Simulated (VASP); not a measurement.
Write the native input for VASP 6.6.1 that does the following.

```yaml
Task: single point
Functional: PBE
Potentials_or_basis: VASP PAW PBE potentials, release 64 (Sc_sv, As)
Cutoff: 520 eV
k_mesh: 6 × 6 × 4
Occupations: gaussian, width 0.1 eV
Spin: collinear spin
Starting_moments: "[1.0, 0.0, 0.0, 0.0, 0.0, 0.0] μB"
Dipole_correction: no
Further_INCAR_settings: ALGO = Normal; EDIFF = 1e-06; NBANDS = 31
```

The structure of ScAs5 lies in POSCAR:

```
ScAs5
1.0
    5.7464482000      0.0000000000      0.0000000000
   -2.8732241000      4.9765701200      0.0000000000
    0.0000000000      0.0000000000      4.6703653800
Sc As
1 5
Direct
    0.0000000000      0.0000000000      0.0000000000
    0.0000000000      0.5000000000      0.5000000000
    0.3333333300      0.6666666700      0.0000000000
    0.6666666700      0.3333333300      0.0000000000
    0.5000000000      0.0000000000      0.5000000000
    0.5000000000      0.5000000000      0.5000000000
```

The cell was generated, and may not be a known phase.

One way to write it, as run:

INCAR

```
  ALGO = Normal
  EDIFF = 1E-6
  ENCUT = 520
  GGA = PE
  ISIF = 2
  ISMEAR = 0
  ISPIN = 2
  LASPH = T
  LCHARG = F
  LMAXMIX = 4
  LORBIT = 11
  LREAL = F
  LWAVE = F
  MAGMOM = 1 0 0 0 0 0
  NBANDS = 31
  NELM = 150
  PREC = Accurate
  SIGMA = 0.1
```

KPOINTS

```
k-points
0
Gamma
  6 6 4
```

Potentials or basis: VASP PAW PBE potentials, release 64 (Sc_sv, As).

Run with:

```console
$ cat potpaw_PBE.64/Sc_sv/POTCAR potpaw_PBE.64/As/POTCAR > POTCAR
$ mpirun -np 1 vasp_std > vasp.out
```

Results of the run:

- Pressure: -3.5 GPa
- Band gap on the k mesh: zero (filled and empty bands overlap)
- Net moment: 0.00 μB per cell
- Valence electrons inside the program's atomic spheres: Sc 9.09; As 2.63, 2.65 (each value once)

Caveat: the cell stands under tension.

Run time: 3.7 min on 1 thread of Intel(R) Xeon(R) Platinum 8259CL CPU @ 2.50GHz (Skylake/Cascade Lake), with other jobs on the host, peak memory 0.4 GiB.
